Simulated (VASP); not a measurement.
# Al3BiO3 (R-3m) in VASP: single point with PBE

Aim: the single point of Al3BiO3 with PBE.

All numbers are computed with VASP 6.6.1; they aren't measurements. Logs are shortened: lines on timing, memory, paths and dates and some standing lists are left out, and cuts for length are marked.

### Step 1. The cell of the first run

It takes space group R-3m (No. 166, trigonal). The conventional cell has a = 5.151 Å, b = 5.151 Å, c = 15.008 Å, α = 90.00°, β = 90.00°, γ = 120.00°. Within 3.4 Å of Al (site symmetry 2/m) lie 4 Al at 2.58 Å and 4 O at 2.91 Å and 2 Bi at 2.91 Å. Within 3.4 Å of Bi (site symmetry -3m) lie 6 O at 2.58 Å and 6 Al at 2.91 Å. Within 3.4 Å of O (site symmetry 2/m) lie 4 O at 2.58 Å and 2 Bi at 2.58 Å and 4 Al at 2.91 Å.

The cell was generated, and may not be a known phase.

### Step 2. Single point, PBE

The input, INCAR:

```
  ALGO = Normal
  EDIFF = 1E-6
  ENCUT = 600
  GGA = PE
  GGA_COMPAT = F
  ISIF = 2
  ISMEAR = 0
  LASPH = T
  LCHARG = F
  LREAL = F
  LWAVE = F
  NBANDS = 30
  NELM = 120
  PREC = Accurate
  SIGMA = 0.15
```

The input, KPOINTS:

```
k-points
0
Gamma
  3 3 3
```

The input, POSCAR:

```
Al3BiO3
1.0
    2.5755657536      1.4870035812      5.0026189554
   -2.5755657536      1.4870035812      5.0026189554
    0.0000000000     -2.9740071623      5.0026189554
Al Bi O
3 1 3
Direct
    0.5000000000      0.0000000000      0.0000000000
    0.0000000000      0.0000000000      0.5000000000
    0.0000000000      0.5000000000      0.0000000000
    0.0000000000      0.0000000000      0.0000000000
    0.0000000000      0.5000000000      0.5000000000
    0.5000000000      0.5000000000      0.0000000000
    0.5000000000      0.0000000000      0.5000000000
```

Potentials or basis: VASP PAW PBE potentials, release 64 (Al, Bi_d, O).

On the command line:

```bash
$ cat potpaw_PBE.64/Al/POTCAR potpaw_PBE.64/Bi_d/POTCAR potpaw_PBE.64/O/POTCAR > POTCAR
$ mpirun -np 1 vasp_std > vasp.out
```

OUTCAR:

```text
EDIFF = 1E-6
   ENCUT = 600
   GGA = PE
   ISIF = 2
   ISMEAR = 0
   LASPH = T
   LREAL = F
   NELM = 120
   PREC = Accurate

 ion  position               nearest neighbor table
   1  0.500  0.000  0.000-   3 2.58   3 2.58   2 2.58   2 2.58   4 2.91   4 2.91
   2  0.000  0.000  0.500-   1 2.58   3 2.58   3 2.58   1 2.58   4 2.91   4 2.91
   3  0.000  0.500  0.000-   1 2.58   1 2.58   2 2.58   2 2.58   4 2.91   4 2.91
   4  0.000  0.000  0.000-   6 2.58   6 2.58   5 2.58   5 2.58   7 2.58   7 2.58   2 2.91   2 2.91
                             1 2.91   1 2.91   3 2.91   3 2.91
   5  0.000  0.500  0.500-   4 2.58   4 2.58
   6  0.500  0.500  0.000-   4 2.58   4 2.58
   7  0.500  0.000  0.500-   4 2.58   4 2.58

  LATTYP: Found a trigonal (rhomboedric) cell.
 ALAT       =     5.8198724225
 COS(alpha) =     0.6083047093

  Lattice vectors:

 A1 = (   2.5755657536,   1.4870035812,   5.0026189554)
 A2 = (  -2.5755657536,   1.4870035812,   5.0026189554)
 A3 = (   0.0000000000,  -2.9740071623,   5.0026189554)

Analysis of symmetry for initial positions (statically):
=====================================================================
 Subroutine PRICEL returns:
 Original cell was already a primitive cell.

 Routine SETGRP: Setting up the symmetry group for a
 trigonal (rhombohedral) supercell.

 Subroutine GETGRP returns: Found 12 space group operations
 (whereof 12 operations were pure point group operations)
 out of a pool of 12 trial point group operations.

The static configuration has the point symmetry D_3d.

Analysis of symmetry for dynamics (positions and initial velocities):
=====================================================================
 Subroutine PRICEL returns:
 Original cell was already a primitive cell.

 Routine SETGRP: Setting up the symmetry group for a
 trigonal (rhombohedral) supercell.

 Subroutine GETGRP returns: Found 12 space group operations
 (whereof 12 operations were pure point group operations)
 out of a pool of 12 trial point group operations.

The dynamic configuration has the point symmetry D_3d.

 Subroutine INISYM returns: Found 12 space group operations
 (whereof 12 operations are pure point group operations),
 and found     1 'primitive' translations

----------------------------------------------------------------------------------------

                                     Primitive cell

  volume of cell :     114.9564

  direct lattice vectors                    reciprocal lattice vectors
     2.575565754  1.487003581  5.002618955     0.194132104  0.112082223  0.066631766
    -2.575565754  1.487003581  5.002618955    -0.194132104  0.112082223  0.066631766
     0.000000000 -2.974007162  5.002618955     0.000000000 -0.224164446  0.066631766

  length of vectors
     5.819872423  5.819872423  5.819872423     0.233857843  0.233857843  0.233857843

  position of ions in fractional coordinates (direct lattice)
     0.500000000  1.000000000  0.000000000
     0.000000000  0.000000000  0.500000000
     1.000000000  0.500000000  0.000000000
     0.000000000  0.000000000  0.000000000
     1.000000000  0.500000000  0.500000000
     0.500000000  0.500000000  0.000000000
     0.500000000  1.000000000  0.500000000

  ion indices of the primitive-cell ions
   primitive index   ion index
                 1           1
                 2           2
                 3           3
                 4           4
                 5           5
                 6           6
                 7           7

----------------------------------------------------------------------------------------

 KPOINTS: k-points

Automatic generation of k-mesh.
 Grid dimensions read from file:
 generate k-points for:    3    3    3

 Generating k-lattice:

  Cartesian coordinates                     Fractional coordinates (reciprocal lattice)
     0.064710701  0.037360741  0.022210589     0.333333333 -0.000000000  0.000000000
    -0.064710701  0.037360741  0.022210589    -0.000000000  0.333333333  0.000000000
     0.000000000 -0.074721482  0.022210589     0.000000000  0.000000000  0.333333333

  Length of vectors
     0.077952614  0.077952614  0.077952614

  Shift w.r.t. Gamma in fractional coordinates (k-lattice)
     0.000000000  0.000000000  0.000000000

 Subroutine IBZKPT returns following result:
 ===========================================

 Found      6 irreducible k-points:

 Following reciprocal coordinates:
            Coordinates               Weight
  0.000000  0.000000  0.000000      1.000000
  0.333333  0.000000 -0.000000      6.000000
  0.333333  0.333333  0.000000      6.000000
 -0.333333  0.333333  0.000000      6.000000
  0.333333  0.333333  0.333333      2.000000
 -0.333333  0.333333  0.333333      6.000000
   k-points           NKPTS =      6   k-points in BZ     NKDIM =      6   number of bands    NBANDS=     30
   number of dos      NEDOS =    301   number of ions     NIONS =      7
   total plane-waves  NPLWV = 110592
   dimension x,y,z NGX =    48 NGY =   48 NGZ =   48
   dimension x,y,z NGXF=    96 NGYF=   96 NGZF=   96
   ions per type =               3   1   3
   NGX,Y,Z   is equivalent  to a cutoff of  13.71, 13.71, 13.71 a.u.
   NGXF,Y,Z  is equivalent  to a cutoff of  27.42, 27.42, 27.42 a.u.
 SYSTEM =  unknown system
   PREC   = accura    normal or accurate (medium, high low for compatibility)
   ISTART =      0    job   : 0-new  1-cont  2-samecut
   ICHARG =      2    charge: 1-file 2-atom 10-const
   ISPIN  =      1    spin polarized calculation?
   LNONCOLLINEAR =      F non collinear calculations
   LSORBIT =      F    spin-orbit coupling
   LASPH  =      T    aspherical Exc in radial PAW
   ENCUT  =  600.0 eV  44.10 Ry    6.64 a.u.  11.62 11.62 11.62*2*pi/ulx,y,z
   NELM   =    120;   NELMIN=  2; NELMDL= -5     # of ELM steps
   EDIFF  = 0.1E-05   stopping-criterion for ELM
   LREAL  =      F    real-space projection
   EDIFFG = 0.1E-04   stopping-criterion for IOM
   NSW    =      0    number of steps for IOM
   IBRION =     -1    ionic relax: 0-MD 1-quasi-New 2-CG
   NFREE  =      0    steps in history (QN), initial steepest desc. (CG)
   ISIF   =      2    stress and relaxation
   ISYM   =      2    0-nonsym 1-usesym 2-fastsym
   POTIM  = 0.5000    time-step for ionic-motion
   TEBEG  =    0.0;   TEEND  =   0.0 temperature during run
   PSTRESS=    0.0 pullay stress
   NELECT =      42.0000    total number of electrons
   NUPDOWN=      -1.0000    fix difference up-down
   EMIN   =  10.00;   EMAX   =-10.00  energy-range for DOS
   EFERMI =   0.00;   METHOD = LEGACY
   ISMEAR =     0;   SIGMA  =   0.15  broadening in eV -4-tet -1-fermi 0-gaus
   EFERMI_NEDOS =   21; number of points for ismear=-14 and -15
   IALGO  =     38    algorithm
   IMIX   =      4    mixing-type and parameters
     AMIX     =   0.40;   BMIX     =  1.00
     AMIX_MAG =   1.60;   BMIX_MAG =  1.00
  volume/ion in A,a.u.               =      16.42       110.82
  Fermi-wavevector in a.u.,A,eV,Ry     =   1.170344  2.211629 18.635965  1.369705
  Thomas-Fermi vector in A             =   2.306804
   LORBIT       =      0    0 simple, 1 ext, 2 COOP (PROOUT), +10 PAW based schemes
   GGA     = PE    functional components
   LHFCALC =     F    Hartree Fock is set to
   AEXX    =    0.0000 exact exchange contribution
   IVDW    =     0    specifies the selected vdW correction
   LEPSILON=     F    determine dielectric tensor
   LRPA    =     F    only Hartree local field effects (RPA)
 non-spin polarized calculation
 Gauss-broadening in eV      SIGMA  =   0.15
  energy-cutoff  :      600.00
  volume of cell :      114.96
 maximum number of plane-waves:      3883
 NGX is ok and might be reduce to    48

 number of electron      42.0000004 magnetization

 Free energy of the ion-electron system (eV)
  ---------------------------------------------------
  ext. energy  EPLUGINS =         0.00000000
  ---------------------------------------------------
  free energy    TOTEN  =       -26.69601864 eV

  energy without entropy =      -26.64057861  energy(sigma->0) =      -26.66829863

 E-fermi :   5.0360     XC(G=0):  -9.9800

 val. band max:        4.9867300105   @ k =   0.3333   0.3333   0.3333
 cond. band min:       5.0803565907   @ k =   0.3333   0.3333   0.3333
 fundamental gap:      0.0936265802
 Fermi energy:         5.0359579829

 k-point     1 :       0.0000    0.0000    0.0000
  band No.  band energies     occupation
      1     -17.8569      2.00000
      2     -17.8354      2.00000
      3     -17.8354      2.00000
      4     -17.7488      2.00000
      5     -17.7488      2.00000
      6     -12.5351      2.00000
[... 22 lines left out ...]
     29      11.3759      0.00000
     30      12.6742      0.00000

 k-point     2 :       0.3333    0.0000   -0.0000
  band No.  band energies     occupation
      1     -17.8490      2.00000
      2     -17.8357      2.00000
      3     -17.8353      2.00000
      4     -17.7445      2.00000
      5     -17.7321      2.00000
      6     -12.1891      2.00000
[... 22 lines left out ...]
     29      11.5603      0.00000
     30      12.3676      0.00000

 k-point     3 :       0.3333    0.3333    0.0000
  band No.  band energies     occupation
      1     -17.8488      2.00000
      2     -17.8359      2.00000
      3     -17.8343      2.00000
      4     -17.7445      2.00000
      5     -17.7320      2.00000
      6     -12.1814      2.00000
[... 22 lines left out ...]
     29      11.2812      0.00000
     30      11.6813      0.00000

 k-point     4 :      -0.3333    0.3333    0.0000
  band No.  band energies     occupation
      1     -17.8443      2.00000
      2     -17.8358      2.00000
      3     -17.8351      2.00000
      4     -17.7333      2.00000
      5     -17.7333      2.00000
      6     -11.7203      2.00000
[... 22 lines left out ...]
     29      10.8063      0.00000
     30      11.6321      0.00000

 k-point     5 :       0.3333    0.3333    0.3333
  band No.  band energies     occupation
      1     -17.8556      2.00000
      2     -17.8344      2.00000
      3     -17.8344      2.00000
      4     -17.7488      2.00000
      5     -17.7488      2.00000
      6     -12.5058      2.00000
[... 22 lines left out ...]
     29       9.4661      0.00000
     30      11.6180      0.00000

 k-point     6 :      -0.3333    0.3333    0.3333
  band No.  band energies     occupation
      1     -17.8482      2.00000
      2     -17.8354      2.00000
      3     -17.8344      2.00000
      4     -17.7445      2.00000
      5     -17.7321      2.00000
      6     -12.1659      2.00000
[... 22 lines left out ...]
     29      10.8237      0.00000
     30      11.2318      0.00000

------------------------ aborting loop because EDIFF is reached ----------------------------------------

  FORCE on cell =-STRESS in cart. coord.  units (eV):
  Direction    XX          YY          ZZ          XY          YZ          ZX
  --------------------------------------------------------------------------------------
  -------------------------------------------------------------------------------------
  Total        0.0389595      0.0389595      0.4041236      0.0000000      0.0000000     -0.0000000
  in kB        0.5429883      0.5429883      5.6323731      0.0000000      0.0000000     -0.0000000
  external PRESSURE =       2.2394499 kB  Pullay stress =       0.0000000 kB

 VOLUME and BASIS-vectors are now :
 -----------------------------------------------------------------------------
  energy-cutoff  :      600.00
  volume of cell :      114.96
      direct lattice vectors                 reciprocal lattice vectors
     2.575565754  1.487003581  5.002618955     0.194132104  0.112082223  0.066631766
    -2.575565754  1.487003581  5.002618955    -0.194132104  0.112082223  0.066631766
     0.000000000 -2.974007162  5.002618955     0.000000000 -0.224164446  0.066631766

 POSITION                                       TOTAL-FORCE (eV/Angst)
 -----------------------------------------------------------------------------------
      1.28778      0.74350      2.50131        -0.000000      0.000000      0.000000
      0.00000     -1.48700      2.50131        -0.000000     -0.000000      0.000000
     -1.28778      0.74350      2.50131        -0.000000      0.000000     -0.000000
      0.00000      0.00000      0.00000        -0.000000      0.000000      0.000000
     -1.28778     -0.74350      5.00262        -0.000000     -0.000000     -0.000000
      0.00000      1.48700      5.00262        -0.000000      0.000000     -0.000000
      1.28778     -0.74350      5.00262         0.000000      0.000000     -0.000000
 -----------------------------------------------------------------------------------
    total drift:                                0.000000      0.000000     -0.000000

  FREE ENERGIE OF THE ION-ELECTRON SYSTEM (eV)
  ---------------------------------------------------
  free  energy   TOTEN  =       -26.6960186434 eV

  energy  without entropy=      -26.6405786143  energy(sigma->0) =      -26.66829863
```

Wall time 96 s (1 thread of Intel Xeon (Emerald Rapids), shared host); peak memory 0.32 GiB.

What came out:

```yaml
Free_energy: -26.6960 eV
Pressure: 0.2 GPa
Band_gap_on_the_k_mesh: zero (bands 21 and 22 overlap by 0.42 eV)
```

Caveat: the k points lie up to 0.49 Å⁻¹ apart; spin-orbit coupling is left out, which moves the levels of the heavy elements.

The gap in the log of VASP goes by the Fermi energy; the results here count the filled bands.